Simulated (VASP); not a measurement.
# InSe (R3m) in VASP: single point with PBE

Aim: the single point of InSe with PBE.

Everything below comes from runs of VASP 6.6.1. Logs are shortened: lines on timing, memory, paths and dates and some standing lists are left out, and cuts for length are marked.

**1. The cell of the first run**

The structure is trigonal, space group R3m (No. 160). The conventional cell has a = 4.087 Å, b = 4.087 Å, c = 27.942 Å, α = 90.00°, β = 90.00°, γ = 120.00°. In (site symmetry 3m) has 3 Se at 2.68 Å and 1 In at 2.83 Å within 3.5 Å. In (site symmetry 3m) has 3 Se at 2.68 Å and 1 In at 2.83 Å within 3.5 Å. Se (site symmetry 3m) has 3 In at 2.68 Å within 3.5 Å. Se (site symmetry 3m) has 3 In at 2.68 Å within 3.5 Å.

**2. Single point, PBE**

The input, INCAR:

```
SYSTEM = InSe
PREC = Accurate
ENCUT = 520
EDIFF = 1E-6
ISMEAR = 0
SIGMA = 0.02
LREAL = .FALSE.
LASPH = .TRUE.
NELM = 100
ALGO = Normal
ISIF = 2
LWAVE = .FALSE.
LCHARG = .TRUE.
GGA = PE
LELF = .TRUE.
LVHAR = .TRUE.
NBANDS = 27
```

The input, KPOINTS:

```
regular mesh
0
G
  12 12 12
  0 0 0
```

The input, POSCAR:

```
InSe
1.0
    2.0436697557      1.1799132836      9.3140734983
   -2.0436697557      1.1799132836      9.3140734983
    0.0000000000     -2.3598265672      9.3140734983
In Se
2 2
Direct
    0.1066538290      0.1066538290      0.1066538290
    0.0055263885      0.0055263885      0.0055263885
    0.6266333968      0.6266333968      0.6266333968
    0.8188843756      0.8188843756      0.8188843756
```

Potentials or basis: VASP PAW PBE potentials, release 64 (In_d, Se).

Command:

```
$ cat potpaw_PBE.64/In_d/POTCAR potpaw_PBE.64/Se/POTCAR > POTCAR
$ mpirun -np 1 vasp_std > vasp.out
```

OUTCAR:

```text
SYSTEM = InSe
   PREC = Accurate
   ENCUT = 520
   EDIFF = 1E-6
   ISMEAR = 0
   LREAL = .FALSE.
   LASPH = .TRUE.
   NELM = 100
   ISIF = 2
   GGA = PE

 ion  position               nearest neighbor table
   1  0.107  0.107  0.107-   4 2.68   4 2.68   4 2.68   2 2.83
   2  0.006  0.006  0.006-   3 2.68   3 2.68   3 2.68   1 2.83
   3  0.627  0.627  0.627-   2 2.68   2 2.68   2 2.68
   4  0.819  0.819  0.819-   1 2.68   1 2.68   1 2.68

  LATTYP: Found a trigonal (rhomboedric) cell.
 ALAT       =     9.6083685691
 COS(alpha) =     0.9095200976

  Lattice vectors:

 A1 = (   2.0436697557,   1.1799132836,   9.3140734983)
 A2 = (  -2.0436697557,   1.1799132836,   9.3140734983)
 A3 = (   0.0000000000,  -2.3598265672,   9.3140734983)

Analysis of symmetry for initial positions (statically):
=====================================================================
 Subroutine PRICEL returns:
 Original cell was already a primitive cell.

 Routine SETGRP: Setting up the symmetry group for a
 trigonal (rhombohedral) supercell.

 Subroutine GETGRP returns: Found  6 space group operations
 (whereof  6 operations were pure point group operations)
 out of a pool of 12 trial point group operations.

The static configuration has the point symmetry C_3v.

Analysis of symmetry for dynamics (positions and initial velocities):
=====================================================================
 Subroutine PRICEL returns:
 Original cell was already a primitive cell.

 Routine SETGRP: Setting up the symmetry group for a
 trigonal (rhombohedral) supercell.

 Subroutine GETGRP returns: Found  6 space group operations
 (whereof  6 operations were pure point group operations)
 out of a pool of 12 trial point group operations.

The dynamic configuration has the point symmetry C_3v.

 Subroutine INISYM returns: Found  6 space group operations
 (whereof  6 operations are pure point group operations),
 and found     1 'primitive' translations

----------------------------------------------------------------------------------------

                                     Primitive cell

  volume of cell :     134.7571

  direct lattice vectors                    reciprocal lattice vectors
     2.043669756  1.179913284  9.314073498     0.244657924  0.141253318  0.035788136
    -2.043669756  1.179913284  9.314073498    -0.244657924  0.141253318  0.035788136
     0.000000000 -2.359826567  9.314073498     0.000000000 -0.282506637  0.035788136

  length of vectors
     9.608368569  9.608368569  9.608368569     0.284764447  0.284764447  0.284764447

  position of ions in fractional coordinates (direct lattice)
     0.106653829  0.106653829  0.106653829
     0.005526389  0.005526389  0.005526389
     0.626633397  0.626633397  0.626633397
     0.818884376  0.818884376  0.818884376

  ion indices of the primitive-cell ions
   primitive index   ion index
                 1           1
                 2           2
                 3           3
                 4           4

----------------------------------------------------------------------------------------

 KPOINTS: regular mesh

Automatic generation of k-mesh.
 Grid dimensions read from file:
 generate k-points for:   12   12   12

 Generating k-lattice:

  Cartesian coordinates                     Fractional coordinates (reciprocal lattice)
     0.020388160  0.011771110  0.002982345     0.083333333 -0.000000000  0.000000000
    -0.020388160  0.011771110  0.002982345    -0.000000000  0.083333333  0.000000000
     0.000000000 -0.023542220  0.002982345     0.000000000  0.000000000  0.083333333

  Length of vectors
     0.023730371  0.023730371  0.023730371

  Shift w.r.t. Gamma in fractional coordinates (k-lattice)
     0.000000000  0.000000000  0.000000000

 Subroutine IBZKPT returns following result:
 ===========================================

 Found    189 irreducible k-points:

 Following reciprocal coordinates:
            Coordinates               Weight
  0.000000  0.000000  0.000000      1.000000
  0.083333  0.000000 -0.000000      6.000000
  0.166667  0.000000 -0.000000      6.000000
  0.250000  0.000000  0.000000      6.000000
  0.333333 -0.000000 -0.000000      6.000000
  0.416667  0.000000  0.000000      6.000000
[... 16 lines left out ...]
  0.500000  0.166667  0.000000     12.000000
 -0.416667  0.166667  0.000000     12.000000
 [... further k-points ...]
   k-points           NKPTS =    189   k-points in BZ     NKDIM =    189   number of bands    NBANDS=     27
   number of dos      NEDOS =    301   number of ions     NIONS =      4
   total plane-waves  NPLWV = 373248
   dimension x,y,z NGX =    72 NGY =   72 NGZ =   72
   dimension x,y,z NGXF=   144 NGYF=  144 NGZF=  144
   ions per type =               2   2
   NGX,Y,Z   is equivalent  to a cutoff of  12.46, 12.46, 12.46 a.u.
   NGXF,Y,Z  is equivalent  to a cutoff of  24.92, 24.92, 24.92 a.u.
 SYSTEM =  InSe
   PREC   = accura    normal or accurate (medium, high low for compatibility)
   ISTART =      0    job   : 0-new  1-cont  2-samecut
   ICHARG =      2    charge: 1-file 2-atom 10-const
   ISPIN  =      1    spin polarized calculation?
   LNONCOLLINEAR =      F non collinear calculations
   LSORBIT =      F    spin-orbit coupling
   LASPH  =      T    aspherical Exc in radial PAW
   ENCUT  =  520.0 eV  38.22 Ry    6.18 a.u.  17.87 17.87 17.87*2*pi/ulx,y,z
   NELM   =    100;   NELMIN=  2; NELMDL= -5     # of ELM steps
   EDIFF  = 0.1E-05   stopping-criterion for ELM
   LREAL  =      F    real-space projection
   EDIFFG = 0.1E-04   stopping-criterion for IOM
   NSW    =      0    number of steps for IOM
   IBRION =     -1    ionic relax: 0-MD 1-quasi-New 2-CG
   NFREE  =      0    steps in history (QN), initial steepest desc. (CG)
   ISIF   =      2    stress and relaxation
   ISYM   =      2    0-nonsym 1-usesym 2-fastsym
   POTIM  = 0.5000    time-step for ionic-motion
   TEBEG  =    0.0;   TEEND  =   0.0 temperature during run
   PSTRESS=    0.0 pullay stress
   NELECT =      38.0000    total number of electrons
   NUPDOWN=      -1.0000    fix difference up-down
   EMIN   =  10.00;   EMAX   =-10.00  energy-range for DOS
   EFERMI =   0.00;   METHOD = LEGACY
   ISMEAR =     0;   SIGMA  =   0.02  broadening in eV -4-tet -1-fermi 0-gaus
   EFERMI_NEDOS =   21; number of points for ismear=-14 and -15
   IALGO  =     38    algorithm
   IMIX   =      4    mixing-type and parameters
     AMIX     =   0.40;   BMIX     =  1.00
     AMIX_MAG =   1.60;   BMIX_MAG =  1.00
  volume/ion in A,a.u.               =      33.69       227.35
  Fermi-wavevector in a.u.,A,eV,Ry     =   1.073541  2.028699 15.680593  1.152491
  Thomas-Fermi vector in A             =   2.209344
   LORBIT       =      0    0 simple, 1 ext, 2 COOP (PROOUT), +10 PAW based schemes
   GGA     = PE    functional components
   LHFCALC =     F    Hartree Fock is set to
   AEXX    =    0.0000 exact exchange contribution
   IVDW    =     0    specifies the selected vdW correction
   LEPSILON=     F    determine dielectric tensor
   LRPA    =     F    only Hartree local field effects (RPA)
 non-spin polarized calculation
 Gauss-broadening in eV      SIGMA  =   0.02
  energy-cutoff  :      520.00
  volume of cell :      134.76
 maximum number of plane-waves:      3658
   NGX = 35   NGY = 35   NGZ = 35

 number of electron      38.0000000 magnetization

 Free energy of the ion-electron system (eV)
  ---------------------------------------------------
  ext. energy  EPLUGINS =         0.00000000
  ---------------------------------------------------
  free energy    TOTEN  =       -14.22500097 eV

  energy without entropy =      -14.22500097  energy(sigma->0) =      -14.22500097

 E-fermi :   2.5884     XC(G=0):  -8.1553

 val. band max:        2.5074243499   @ k =   0.5000   0.5000   0.5000
 cond. band min:       3.2681813346   @ k =   0.5000   0.5000   0.5000
 fundamental gap:      0.7607569847
 Fermi energy:         2.5883617232

 k-point     1 :       0.0000    0.0000    0.0000
  band No.  band energies     occupation
      1     -11.8738      2.00000
      2     -11.7036      2.00000
      3     -11.7036      2.00000
      4     -11.6288      2.00000
      5     -11.6288      2.00000
      6     -11.6203      2.00000
[... 19 lines left out ...]
     26       8.3409      0.00000
     27       9.2167      0.00000

 k-point     2 :       0.0833    0.0000   -0.0000
  band No.  band energies     occupation
      1     -11.8734      2.00000
      2     -11.7237      2.00000
      3     -11.7025      2.00000
      4     -11.6514      2.00000
      5     -11.6245      2.00000
      6     -11.6219      2.00000
[... 19 lines left out ...]
     26       8.4309      0.00000
     27       9.2699      0.00000

 k-point     3 :       0.1667    0.0000   -0.0000
  band No.  band energies     occupation
      1     -11.8755      2.00000
      2     -11.7696      2.00000
      3     -11.7068      2.00000
      4     -11.7005      2.00000
      5     -11.6261      2.00000
      6     -11.6129      2.00000
[... 19 lines left out ...]
     26       8.7760      0.00000
     27       9.0611      0.00000

 k-point     4 :       0.2500    0.0000    0.0000
  band No.  band energies     occupation
      1     -11.8928      2.00000
      2     -11.8075      2.00000
      3     -11.7707      2.00000
      4     -11.6993      2.00000
      5     -11.6318      2.00000
      6     -11.5969      2.00000
[... 19 lines left out ...]
     26       9.1601      0.00000
     27       9.4287      0.00000
[... 516 lines left out ...]
      4     -11.7064      2.00000
      5     -11.6313      2.00000
      6     -11.5835      2.00000
[... 19 lines left out ...]
     26       9.5125      0.00000
     27       9.7136      0.00000

 k-point    23 :       0.5000    0.1667    0.0000
  band No.  band energies     occupation
      1     -11.9595      2.00000
      2     -11.8668      2.00000
      3     -11.8194      2.00000
      4     -11.7094      2.00000
      5     -11.6322      2.00000
      6     -11.5767      2.00000
[... 19 lines left out ...]
     26       9.5537      0.00000
     27      10.1560      0.00000

 k-point    24 :      -0.4167    0.1667    0.0000
  band No.  band energies     occupation
      1     -11.9682      2.00000
      2     -11.8765      2.00000
      3     -11.8188      2.00000
      4     -11.7105      2.00000
      5     -11.6325      2.00000
      6     -11.5741      2.00000
[... 19 lines left out ...]
     26       9.6168      0.00000
     27      10.3407      0.00000

 [... further k-points ...]

------------------------ aborting loop because EDIFF is reached ----------------------------------------

  FORCE on cell =-STRESS in cart. coord.  units (eV):
  Direction    XX          YY          ZZ          XY          YZ          ZX
  --------------------------------------------------------------------------------------
  -------------------------------------------------------------------------------------
  Total        0.0235879      0.0235879      0.0244958      0.0000000      0.0000000     -0.0000000
  in kB        0.2804448      0.2804448      0.2912402      0.0000000      0.0000000     -0.0000000
  external PRESSURE =       0.2840433 kB  Pullay stress =       0.0000000 kB

 VOLUME and BASIS-vectors are now :
 -----------------------------------------------------------------------------
  energy-cutoff  :      520.00
  volume of cell :      134.76
      direct lattice vectors                 reciprocal lattice vectors
     2.043669756  1.179913284  9.314073498     0.244657924  0.141253318  0.035788136
    -2.043669756  1.179913284  9.314073498    -0.244657924  0.141253318  0.035788136
     0.000000000 -2.359826567  9.314073498     0.000000000 -0.282506637  0.035788136

 POSITION                                       TOTAL-FORCE (eV/Angst)
 -----------------------------------------------------------------------------------
      0.00000      0.00000      2.98014         0.000000      0.000000     -0.012594
      0.00000      0.00000      0.15442         0.000000     -0.000000      0.012920
      0.00000      0.00000     17.50953         0.000000      0.000000     -0.013472
      0.00000      0.00000     22.88145         0.000000      0.000000      0.013146
 -----------------------------------------------------------------------------------
    total drift:                                0.000000     -0.000000      0.000952

  FREE ENERGIE OF THE ION-ELECTRON SYSTEM (eV)
  ---------------------------------------------------
  free  energy   TOTEN  =       -14.2250009703 eV

  energy  without entropy=      -14.2250009703  energy(sigma->0) =      -14.22500097
```

Run time: 1.5 h. Hardware: 1 thread of Intel Xeon 8259CL, shared host; peak memory 1.1 GiB.

What came out:

```
Free energy            : -14.2250 eV
Pressure               : 0.0 GPa
Largest force          : 0.013 eV/Å
Band gap on the k mesh : 0.76 eV
```

Forces in eV/Å, atoms in the order of the input:
```
In   0.000  0.000 -0.013
In   0.000  0.000  0.013
Se   0.000  0.000 -0.013
Se   0.000  0.000  0.013
```

Levels at points of the mesh, in eV from the valence-band top:
```tsv
k point	band 16	band 17	band 18	band 19	band 20	band 21	band 22	band 23
(0.00, 0.00, 0.00)	-0.92	-0.88	-0.88	-0.76	1.43	2.26	4.54	4.54
(0.50, 0.00, 0.00)	-1.90	-1.81	-1.78	-1.28	1.74	2.01	3.93	4.16
(0.50, 0.50, 0.00)	-1.96	-1.95	-1.72	-1.19	1.69	2.07	3.73	4.09
(0.50, 0.50, 0.50)	-0.95	-0.85	-0.85	0.00	0.76	2.31	4.52	4.52
```

Caveat: spin-orbit coupling is left out, which moves the levels of the heavy elements.
